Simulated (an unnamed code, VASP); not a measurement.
**PbI2 in VASP and in the unnamed code**

```
Pb I
1.0
     4.55500    0.00000    0.02278
    -2.27750    3.94475   -0.01139
     0.03488    0.00000    6.97700
Pb I
1 2
Cartesian
  0.0000 0.0000 0.0000
  0.0092 2.6298 1.8489
  2.3031 1.3149 5.1395
```

Change from the starting cell: strain +0.0100 x Voigt [0, 0, 0, 0, 1, 0], atoms carried along.

Alike in both runs: task single point; functional PBE; k mesh 9 × 9 × 4; occupations gaussian, width 0.05 eV; no spin polarisation.

```csv
,VASP,unnamed code
version,VASP 6.6.1,unnamed code
potentials or method,"VASP PAW PBE potentials, release 64 (Pb_d, I), cutoff 500 eV","scalar-relativistic, plane waves, PAW"
valence electrons in the cell,28,48
```

```tsv
	VASP	unnamed code	unnamed code less VASP
gap on the k mesh at the Fermi level (eV)	2.21	2.22	0.000
least direct gap on the mesh (eV)	2.21	2.22	0.000
pressure (GPa)	1.8	1.8	+0.02
traceless stress, the component that is largest in VASP (GPa)	-0.26	-0.26	0.000
rms of the force components (eV/Å)	0.084	0.085	+0.0003
```

Atom by atom the forces differ by 0.000 eV/Å (rms over components). The functional is the same, so the differences come from potentials, cutoffs and numerics. VASP's potentials hold 28 valence electrons a cell and the unnamed code's 48, so a difference there can come from the potentials and not from the codes.

Neither program's run includes spin-orbit coupling.

Time and hardware:

- unnamed code: 33 s of wall time on 1 thread (processor not recorded), started by `dft run input.yaml --threads 1 --pin off --max-ram 1228MiB --backend cpu --events-out ev --progress --plain --runs-dir out`.

Each time is that of a single run on a shared host, so it is rough. A run may also have computed things that aren't shown. The unnamed code was a development build.
